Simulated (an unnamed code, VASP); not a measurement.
## Two plane-wave programs on AlCu3

INCAR

```
ALGO = Fast ; EDIFF = 1E-7
ENCUT = 520 ; GGA = PS
ISIF = 2 ; ISMEAR = 0
LASPH = T ; LCHARG = F
LREAL = F ; LWAVE = F
NBANDS = 26 ; NELM = 60
PREC = Accurate ; SIGMA = 0.1
```

KPOINTS

```
k-points
0
Gamma
  14 14 14
```

The input POSCAR:

```
AlCu3
1.0
    3.6318704122      0.0000000000      0.0000000000
    0.0000000000      3.6318704122      0.0000000000
    0.4358244495      0.0000000000      3.6318704122
Al Cu
1 3
Direct
    0.0000000000      0.0000000000      0.0000000000
    0.5000000000      0.5000000000      0.0000000000
    0.5000000000      0.0000000000      0.5000000000
    0.0000000000      0.5000000000      0.5000000000
```

Input for the unnamed code:

```yaml
crystal:
  lattice:
    - [3.6318704122, 0.0, 0.0]
    - [0.0, 3.6318704122, 0.0]
    - [0.4358244495, 0.0, 3.6318704122]
  atoms:
    - { symbol: Al, position: [0.0, 0.0, 0.0] }
    - { symbol: Cu, position: [0.5, 0.5, 0.0] }
    - { symbol: Cu, position: [0.5, 0.0, 0.5] }
    - { symbol: Cu, position: [0.0, 0.5, 0.5] }
basis:
  ecutwfc: 420
kpoints:
  mp_grid: { grid: [14, 14, 14] }
hamiltonian:
  xc: pbesol
scf:
  occupations: { method: gaussian, width: 0.1 }
output:
  forces: true
  stress: true
  eigenvalues: true
  write_density: true
  write_potential: true
  elf: true
  volumetric_format: npy
```

Change from the starting cell: shear of c along a, cell held, atoms relaxed: +12.0 %.

Alike in both runs: task single point; functional PBEsol; k mesh 14 × 14 × 14; occupations gaussian, width 0.1 eV; no spin polarisation.

|  | VASP | unnamed code |
| --- | --- | --- |
| version | VASP 6.6.1 | unnamed code |
| potentials or method | VASP PAW PBE potentials, release 64 (Al, Cu) | scalar-relativistic, plane waves, PAW |
| plane-wave cutoff (eV) | 520 | 420 |
| valence electrons in the cell | 36 | 60 |

The unnamed code gave:

* gap on the k mesh at the Fermi level (eV): none
* pressure (GPa): 1.9
* traceless stress, the component that is largest in VASP (GPa): -11.82

Question: Which values does VASP return?

Answer: gap on the k mesh at the Fermi level (eV): none; pressure (GPa): 2.5; traceless stress, the component that is largest in VASP (GPa): -11.87.

VASP's potentials were made for PBE, not for PBEsol. A gap of «none» marks a metal or a gap that the smearing closes. VASP's potentials hold 36 valence electrons a cell and the unnamed code's 60, so a difference there can come from the potentials and not from the codes.

Time and hardware:

|  | unnamed code | VASP |
| --- | --- | --- |
| wall time | 98 s | not given |
| run on | 1 thread | 1 core |
| processor | Arm Neoverse V2 | Intel Xeon 6975P-C (Granite Rapids) |
| launch command | `dft run input.yaml --threads 1 --pin off --max-ram 2560MiB --backend cpu --events-out ev --progress --plain --runs-dir out` | `mpirun -np 1 vasp_std > vasp.out` |

Each run was timed once on a host shared with other jobs, which can slow it. A time includes anything else that the run computed. The unnamed code was a development build. These times show the scale of the cost.
